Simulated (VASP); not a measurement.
# Ti in VASP: notebook

Runs on Ti. Level: PBEsol+D4. Tasks: single point.

Program: VASP 6.6.1. These are calculated values, not measurements. Logs are shortened: lines on timing, memory, paths and dates and some standing lists are left out, and cuts for length are marked.

## (1) The cell of the first run

Symmetry: Fm-3m, No. 225, cubic system. Conventional cell: a = 4.060 Å, b = 4.060 Å, c = 4.060 Å, α = 90.00°, β = 90.00°, γ = 90.00°. Within 3.8 Å of Ti (site symmetry m-3m) lie 12 Ti at 2.87 Å.

This isn't the form of Ti at room conditions, which is hcp.

## (2) Single point, PBEsol+D4

The input, INCAR:

```
SYSTEM = Ti
PREC = Accurate ; ENCUT = 500
EDIFF = 1E-6 ; ISMEAR = -1
SIGMA = 0.1 ; LREAL = .FALSE.
LASPH = .TRUE. ; NELM = 120
ALGO = Normal ; ISIF = 2
LWAVE = .FALSE. ; LCHARG = .FALSE.
GGA = PS ; IVDW = 13
NBANDS = 12 ; GGA_COMPAT = .FALSE.
```

The input, KPOINTS:

```
regular mesh
0
G
  15 15 15
  0 0 0
```

The input, POSCAR:

```
Ti
1.0
    0.0000000000      2.0300000000      2.0300000000
    2.0300000000      0.0000000000      2.0300000000
    2.0300000000      2.0300000000      0.0000000000
Ti
1
Direct
    0.0000000000      0.0000000000      0.0000000000
```

Potentials or basis: VASP PAW PBE potentials, release 64 (Ti_sv).

Command:

```console
> cat potpaw_PBE.64/Ti_sv/POTCAR > POTCAR
> mpirun -np 1 vasp_std > vasp.out
```

OUTCAR:

```text
SYSTEM = Ti
   PREC = Accurate
   ENCUT = 500
   EDIFF = 1E-6
   ISMEAR = -1
   LREAL = .FALSE.
   LASPH = .TRUE.
   NELM = 120
   ISIF = 2
   GGA = PS
   IVDW = 13

 ion  position               nearest neighbor table
   1  0.000  0.000  0.000-

  LATTYP: Found a face centered cubic cell.
 ALAT       =     4.0600000000

  Lattice vectors:

 A1 = (   0.0000000000,   2.0300000000,   2.0300000000)
 A2 = (   2.0300000000,   0.0000000000,   2.0300000000)
 A3 = (   2.0300000000,   2.0300000000,   0.0000000000)

Analysis of symmetry for initial positions (statically):
=====================================================================
 Subroutine PRICEL returns:
 Original cell was already a primitive cell.

 Routine SETGRP: Setting up the symmetry group for a
 face centered cubic supercell.

 Subroutine GETGRP returns: Found 48 space group operations
 (whereof 48 operations were pure point group operations)
 out of a pool of 48 trial point group operations.

The static configuration has the point symmetry O_h .

Analysis of symmetry for dynamics (positions and initial velocities):
=====================================================================
 Subroutine PRICEL returns:
 Original cell was already a primitive cell.

 Routine SETGRP: Setting up the symmetry group for a
 face centered cubic supercell.

 Subroutine GETGRP returns: Found 48 space group operations
 (whereof 48 operations were pure point group operations)
 out of a pool of 48 trial point group operations.

The dynamic configuration has the point symmetry O_h .

 Subroutine INISYM returns: Found 48 space group operations
 (whereof 48 operations are pure point group operations),
 and found     1 'primitive' translations

----------------------------------------------------------------------------------------

                                     Primitive cell

  volume of cell :      16.7309

  direct lattice vectors                    reciprocal lattice vectors
     0.000000000  2.030000000  2.030000000    -0.246305419  0.246305419  0.246305419
     2.030000000  0.000000000  2.030000000     0.246305419 -0.246305419  0.246305419
     2.030000000  2.030000000  0.000000000     0.246305419  0.246305419 -0.246305419

  length of vectors
     2.870853532  2.870853532  2.870853532     0.426613499  0.426613499  0.426613499

  position of ions in fractional coordinates (direct lattice)
     0.000000000  0.000000000  0.000000000

  ion indices of the primitive-cell ions
   primitive index   ion index
                 1           1

----------------------------------------------------------------------------------------

 KPOINTS: regular mesh

Automatic generation of k-mesh.
 Grid dimensions read from file:
 generate k-points for:   15   15   15

 Generating k-lattice:

  Cartesian coordinates                     Fractional coordinates (reciprocal lattice)
    -0.016420361  0.016420361  0.016420361     0.066666667  0.000000000  0.000000000
     0.016420361 -0.016420361  0.016420361     0.000000000  0.066666667  0.000000000
     0.016420361  0.016420361 -0.016420361     0.000000000  0.000000000  0.066666667

  Length of vectors
     0.028440900  0.028440900  0.028440900

  Shift w.r.t. Gamma in fractional coordinates (k-lattice)
     0.000000000  0.000000000  0.000000000

 Subroutine IBZKPT returns following result:
 ===========================================

 Found    120 irreducible k-points:

 Following reciprocal coordinates:
            Coordinates               Weight
  0.000000  0.000000  0.000000      1.000000
  0.066667  0.000000  0.000000      8.000000
  0.133333  0.000000  0.000000      8.000000
  0.200000  0.000000  0.000000      8.000000
  0.266667  0.000000  0.000000      8.000000
  0.333333  0.000000  0.000000      8.000000
[... 16 lines left out ...]
  0.133333  0.133333  0.000000      6.000000
  0.200000  0.133333  0.000000     24.000000
 [... further k-points ...]
   k-points           NKPTS =    120   k-points in BZ     NKDIM =    120   number of bands    NBANDS=     12
   number of dos      NEDOS =    301   number of ions     NIONS =      1
   total plane-waves  NPLWV =  13824
   dimension x,y,z NGX =    24 NGY =   24 NGZ =   24
   dimension x,y,z NGXF=    48 NGYF=   48 NGZF=   48
   ions per type =               1
   NGX,Y,Z   is equivalent  to a cutoff of  13.90, 13.90, 13.90 a.u.
   NGXF,Y,Z  is equivalent  to a cutoff of  27.80, 27.80, 27.80 a.u.
 SYSTEM =  Ti
   PREC   = accura    normal or accurate (medium, high low for compatibility)
   ISTART =      0    job   : 0-new  1-cont  2-samecut
   ICHARG =      2    charge: 1-file 2-atom 10-const
   ISPIN  =      1    spin polarized calculation?
   LNONCOLLINEAR =      F non collinear calculations
   LSORBIT =      F    spin-orbit coupling
   LASPH  =      T    aspherical Exc in radial PAW
   ENCUT  =  500.0 eV  36.75 Ry    6.06 a.u.   5.23  5.23  5.23*2*pi/ulx,y,z
   NELM   =    120;   NELMIN=  2; NELMDL= -5     # of ELM steps
   EDIFF  = 0.1E-05   stopping-criterion for ELM
   LREAL  =      F    real-space projection
   EDIFFG = 0.1E-04   stopping-criterion for IOM
   NSW    =      0    number of steps for IOM
   IBRION =     -1    ionic relax: 0-MD 1-quasi-New 2-CG
   NFREE  =      0    steps in history (QN), initial steepest desc. (CG)
   ISIF   =      2    stress and relaxation
   ISYM   =      2    0-nonsym 1-usesym 2-fastsym
   POTIM  = 0.5000    time-step for ionic-motion
   TEBEG  =    0.0;   TEEND  =   0.0 temperature during run
   PSTRESS=    0.0 pullay stress
   NELECT =      12.0000    total number of electrons
   NUPDOWN=      -1.0000    fix difference up-down
   EMIN   =  10.00;   EMAX   =-10.00  energy-range for DOS
   EFERMI =   0.00;   METHOD = LEGACY
   ISMEAR =    -1;   SIGMA  =   0.10  broadening in eV -4-tet -1-fermi 0-gaus
   EFERMI_NEDOS =   21; number of points for ismear=-14 and -15
   IALGO  =     38    algorithm
   IMIX   =      4    mixing-type and parameters
     AMIX     =   0.40;   BMIX     =  1.00
     AMIX_MAG =   1.60;   BMIX_MAG =  1.00
  volume/ion in A,a.u.               =      16.73       112.91
  Fermi-wavevector in a.u.,A,eV,Ry     =   1.465421  2.769245 29.217967  2.147460
  Thomas-Fermi vector in A             =   2.581280
   LORBIT       =      0    0 simple, 1 ext, 2 COOP (PROOUT), +10 PAW based schemes
   GGA     = PS    functional components
   LHFCALC =     F    Hartree Fock is set to
   AEXX    =    0.0000 exact exchange contribution
   IVDW    =    13    specifies the selected vdW correction
   LEPSILON=     F    determine dielectric tensor
   LRPA    =     F    only Hartree local field effects (RPA)
 non-spin polarized calculation
  energy-cutoff  :      500.00
  volume of cell :       16.73
 maximum number of plane-waves:       440
 NGX is ok and might be reduce to    24

 number of electron      12.0000002 magnetization

 Free energy of the ion-electron system (eV)
  ---------------------------------------------------
  ext. energy  EPLUGINS =         0.00000000
  ---------------------------------------------------
  free energy    TOTEN  =        -8.31055041 eV

  energy without entropy =       -8.25623348  energy(sigma->0) =       -8.28339195

 E-fermi :   8.4973     XC(G=0): -11.8156

 val. band max:        8.4954404670   @ k =   0.2667   0.0667   0.0000
 cond. band min:       8.5138638612   @ k =   0.3333   0.0000   0.0000
 fundamental gap:      0.0184233941
 Fermi energy:         8.4972927327

 k-point     1 :       0.0000    0.0000    0.0000
  band No.  band energies     occupation
      1     -47.9170      2.00000
      2     -23.8245      2.00000
      3     -23.8245      2.00000
      4     -23.8245      2.00000
      5       2.3096      2.00000
      6       9.3962      0.00025
      7       9.3962      0.00025
      8       9.3962      0.00025
      9      11.1058      0.00000
     10      11.1058      0.00000
     11      23.9704      0.00000
     12      28.5865      0.00000

 k-point     2 :       0.0667    0.0000    0.0000
  band No.  band energies     occupation
      1     -47.9108      2.00000
      2     -23.8590      2.00000
      3     -23.8288      2.00000
      4     -23.8288      2.00000
      5       2.4589      2.00000
      6       9.3025      0.00064
      7       9.4508      0.00014
      8       9.4508      0.00014
      9      11.0700      0.00000
     10      11.0700      0.00000
     11      24.1031      0.00000
     12      27.4736      0.00000

 k-point     3 :       0.1333    0.0000    0.0000
  band No.  band energies     occupation
      1     -47.8933      2.00000
      2     -23.9556      2.00000
      3     -23.8408      2.00000
      4     -23.8408      2.00000
      5       2.8911      2.00000
      6       9.0583      0.00729
      7       9.5817      0.00004
      8       9.5817      0.00004
      9      11.0033      0.00000
     10      11.0033      0.00000
     11      24.2603      0.00000
     12      25.7124      0.00000
[... 286 lines left out ...]
 k-point    23 :       0.1333    0.1333    0.0000
  band No.  band energies     occupation
      1     -47.8854      2.00000
      2     -23.9521      2.00000
      3     -23.8693      2.00000
      4     -23.8693      2.00000
      5       3.0797      2.00000
      6       8.8379      0.06421
      7       9.7528      0.00001
      8       9.7528      0.00001
      9      10.5583      0.00000
     10      11.2794      0.00000
     11      24.6434      0.00000
     12      26.3496      0.00000

 k-point    24 :       0.2000    0.1333    0.0000
  band No.  band energies     occupation
      1     -47.8661      2.00000
      2     -24.0434      2.00000
      3     -23.8920      2.00000
      4     -23.8859      2.00000
      5       3.5681      2.00000
      6       8.5682      0.65963
      7       9.8552      0.00000
      8       9.9281      0.00000
      9      10.4241      0.00000
     10      11.3698      0.00000
     11      24.5557      0.00000
     12      25.2644      0.00000

 [... further k-points ...]

------------------------ aborting loop because EDIFF is reached ----------------------------------------

  DFT-D4 for vdW energy calculation

  Edisp (eV):   -0.12174

  FORCE on cell =-STRESS in cart. coord.  units (eV):
  Direction    XX          YY          ZZ          XY          YZ          ZX
  --------------------------------------------------------------------------------------
  -------------------------------------------------------------------------------------
  Total      -0.15636    -0.15636    -0.15636     0.00000     0.00000     0.00000
  in kB     -14.97342   -14.97342   -14.97342     0.00000     0.00000     0.00000
  external pressure =      -14.97 kB  Pullay stress =        0.00 kB

 VOLUME and BASIS-vectors are now :
 -----------------------------------------------------------------------------
  energy-cutoff  :      500.00
  volume of cell :       16.73
      direct lattice vectors                 reciprocal lattice vectors
     0.000000000  2.030000000  2.030000000    -0.246305419  0.246305419  0.246305419
     2.030000000  0.000000000  2.030000000     0.246305419 -0.246305419  0.246305419
     2.030000000  2.030000000  0.000000000     0.246305419  0.246305419 -0.246305419

 POSITION                                       TOTAL-FORCE (eV/Angst)
 -----------------------------------------------------------------------------------
      0.00000      0.00000      0.00000         0.000000      0.000000      0.000000
 -----------------------------------------------------------------------------------
    total drift:                                0.000000     -0.000000     -0.000000

  FREE ENERGIE OF THE ION-ELECTRON SYSTEM (eV)
  ---------------------------------------------------
  free  energy   TOTEN  =        -8.4322863138 eV

  energy  without entropy=       -8.3779693845  energy(sigma->0) =       -8.40512785
```

Wall time 13 s (1 thread of Intel Xeon 8481C, shared host); peak memory 0.15 GiB.

Results:

- Free energy: -8.4323 eV
- Pressure: -1.5 GPa
- Band gap on the k mesh: zero (bands 6 and 7 overlap by 1.18 eV)
- Dispersion energy per atom: -0.122 eV

Levels at points of the mesh, in eV from the Fermi level:
| k point | band 4 | band 5 | band 6 | band 7 | band 8 | band 9 |
| --- | --- | --- | --- | --- | --- | --- |
| (0.00, 0.00, 0.00) | -32.32 | -6.19 | 0.90 | 0.90 | 0.90 | 2.61 |

Caveat: the PAW data sets were made with another functional, which shifts forces and pressure a little.

## (3) Single point, PBEsol+D4

This run uses another cell than the first one, of 15.90 Å³/atom.

The input, INCAR:

```
SYSTEM = Ti
PREC = Accurate ; ENCUT = 500
EDIFF = 1E-6 ; ISMEAR = -1
SIGMA = 0.1 ; LREAL = .False.
LASPH = .True. ; NELM = 120
ALGO = Normal ; ISIF = 2
LWAVE = .False. ; LCHARG = .True.
GGA = PS ; IVDW = 13
LELF = .True. ; LVHAR = .True.
NBANDS = 12 ; GGA_COMPAT = .False.
```

The input, KPOINTS:

```
Automatic mesh
0
Gamma
  15 15 15
  0 0 0
```

The input, POSCAR:

```
Ti
1.0
    0.0000000000      1.9792500000      2.0300000000
    1.9792500000      0.0000000000      2.0300000000
    1.9792500000      1.9792500000      0.0000000000
Ti
1
Direct
    0.0000000000      0.0000000000      0.0000000000
```

Potentials or basis: VASP PAW PBE potentials, release 64 (Ti_sv).

Command:

```console
> cat potpaw_PBE.64/Ti_sv/POTCAR > POTCAR
> mpirun -np 1 vasp_std > vasp.out
```

Wall time 30 s (1 thread of Intel Xeon 8481C, shared host); peak memory 0.17 GiB.

It converged, with:

```
Free energy                : -8.4238 eV
Pressure                   : 4.6 GPa
Band gap on the k mesh     : zero (bands 6 and 7 overlap by 1.19 eV)
Dispersion energy per atom : -0.128 eV
```

Stress tensor (GPa, compression positive):
```
4.79 0.00 0.00
0.00 4.79 0.00
0.00 0.00 4.12
```

Levels at points of the mesh, in eV from the Fermi level:
```
           k point  band 2  band 3  band 4  band 5  band 6  band 7  band 8  band 9  band 10  band 11
(0.00, 0.00, 0.00)  -32.17  -32.17  -32.17   -6.30    0.78    1.01    1.01    2.62     2.89    15.77
```

Caveat: the cell stands under pressure; the PAW data sets were made with another functional, which shifts forces and pressure a little.

## (4) Single point, PBEsol+D4

This run uses another cell than the first one, of 15.10 Å³/atom.

The input, INCAR:

```
  PREC = Accurate
  ENCUT = 500
  EDIFF = 1E-6
  ISMEAR = -1
  SIGMA = 0.1
  LREAL = False
  LASPH = True
  NELM = 120
  ALGO = Normal
  ISIF = 2
  LWAVE = False
  LCHARG = False
  GGA = PS
  IVDW = 13
  NBANDS = 12
  GGA_COMPAT = False
```

The input, KPOINTS:

```
Automatic mesh
0
Gamma
  15 15 15
```

The input, POSCAR:

```
Ti
1.0
    0.0000000000      1.9285000000      2.0300000000
    1.9285000000      0.0000000000      2.0300000000
    1.9285000000      1.9285000000      0.0000000000
Ti
1
Direct
    0.0000000000      0.0000000000      0.0000000000
```

Command:

```console
> cat potpaw_PBE.64/Ti_sv/POTCAR > POTCAR
> mpirun -np 1 vasp_std > vasp.out
```

Wall time 38 s (1 thread of Intel Xeon 8481C, shared host); peak memory 0.16 GiB.

Results (log left out):

- Free energy: -8.3811 eV
- Pressure: 11.9 GPa
- Band gap on the k mesh: zero (bands 6 and 7 overlap by 1.28 eV)
- Dispersion energy per atom: -0.134 eV

Stress tensor (GPa, compression positive):
```
12.25  0.00  0.00
 0.00 12.25  0.00
 0.00  0.00 11.06
```

Levels at points of the mesh, in eV from the Fermi level:
| k point | band 4 | band 5 | band 6 | band 7 | band 8 | band 9 |
| --- | --- | --- | --- | --- | --- | --- |
| (0.00, 0.00, 0.00) | -31.99 | -6.39 | 0.64 | 1.14 | 1.14 | 2.61 |

Caveat: the cell stands under pressure; the PAW data sets were made with another functional, which shifts forces and pressure a little.

## (5) Summary

| cell | gap on the mesh (eV) | pressure (GPa) |
| --- | --- | --- |
| a = 2.871 Å, angles 60.0°, 1 atom | none | -1.5 |
| a = 2.835, b = 2.835, c = 2.799 Å, angles 60.4, 60.4, 59.2°, 1 atom | none | 4.6 |
| a = 2.800, b = 2.800, c = 2.727 Å, angles 60.9, 60.9, 58.3°, 1 atom | none | 11.9 |

Alike in all rows: task single point; level PBEsol+D4; potentials or basis VASP PAW PBE potentials, release 64 (Ti_sv); no spin polarisation; k mesh 15 × 15 × 15; cutoff (eV) 500; smearing fermi-dirac 0.1 eV.

Caveats: the PAW data sets were made with another functional, which shifts forces and pressure a little; the cell stands under pressure (at least some runs).

Absolute energies hang on the potentials; compare differences alone.
